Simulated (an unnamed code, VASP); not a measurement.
One calculation of Ir, two programs

File INCAR:

```
AGGAC    = 1.0          
AGGAX    = 1.0          
ALDAC    = 0.0          
ALDAX    = 1.0          
ALGO     = Normal         # electronic algorithm
EDIFF    = 1E-7           # SCF threshold, eV
EDIFFG   = -0.01          # ionic threshold
ENCUT    = 600            # plane-wave cutoff, eV
GGA      = B5             # functional
IBRION   = 2              # ionic algorithm
ISIF     = 3              # what is computed and relaxed
ISMEAR   = -1             # smearing method
LASPH    = True           # aspherical terms in the spheres
LCHARG   = False          # write CHGCAR
LREAL    = False          # projectors in reciprocal space
LWAVE    = False          # write WAVECAR
NELM     = 100            # most SCF steps
NSW      = 80             # ionic steps
PREC     = Accurate       # precision mode
SIGMA    = 0.1            # smearing width, eV
```

KPOINTS

```
k-points
0
Gamma
  10 10 10
```

The input POSCAR:

```
Ir
1.0
    0.0000000000      2.6731374252      2.6731374252
    2.6731374252      0.0000000000      2.6731374252
    2.6731374252      2.6731374252      0.0000000000
Ir
2
Direct
    0.1250000000      0.1250000000      0.1250000000
    0.8750000000      0.8750000000      0.8750000000
```

Input for the unnamed code:

```yaml
crystal:
  lattice:
    - [0.0, 2.6731374252, 2.6731374252]
    - [2.6731374252, 0.0, 2.6731374252]
    - [2.6731374252, 2.6731374252, 0.0]
  atoms:
    - { symbol: Ir, position: [0.125, 0.125, 0.125] }
    - { symbol: Ir, position: [0.875, 0.875, 0.875] }
hamiltonian:
  xc: blyp
  pseudopotentials:
    kind: paw
    paw:
      Ir: "pseudopotentials/Ir.paw"
basis:
  ecutwfc: 420
  fft_grid_basis: typed
kpoints:
  mp_grid: { grid: [10, 10, 10], shift: [0, 0, 0] }
magnetization:
  spin_polarized: false
scf:
  occupations: { method: fermi_dirac, width: 0.1 }
relax:
  max_steps: 60
  f_tol: 0.01
  cell: {}
output:
  write_density: true
  write_potential: true
  elf: true
  volumetric_format: npy
```

Alike in both runs: task relaxation of cell and atoms; functional BLYP; k mesh 10 × 10 × 10; occupations fermi-dirac, width 0.1 eV; no spin polarisation.

```csv
,VASP,unnamed code
version,VASP 6.6.1,unnamed code
potentials or method,"VASP PAW PBE potentials, release 64 (Ir), cutoff 600 eV","plane waves (420 eV) with PAW, scalar-relativistic"
valence electrons in the cell,18,34
```

```tsv
	VASP	unnamed code	unnamed code less VASP
relaxed volume (Å³/atom)	22.76	22.64	-0.121
relaxed cell length with the largest relative difference (Å)	4.008	4.001	-0.0071
```

VASP's potentials were made for PBE, not for BLYP. VASP's potentials hold 18 valence electrons a cell and the unnamed code's 34, so a difference there can come from the potentials and not from the codes.

Spin-orbit coupling is off throughout. Noted on VASP's run: the volume moved by over 15 %.

Cost of the runs:

- unnamed code: 6.5 s of wall time on 2 threads of an Intel Xeon Platinum 8259CL (Skylake/Cascade Lake).

Each run was timed once on a shared host, so it is rough. The unnamed code's time covers its whole relaxation, of 7 steps. The unnamed code was a development build.
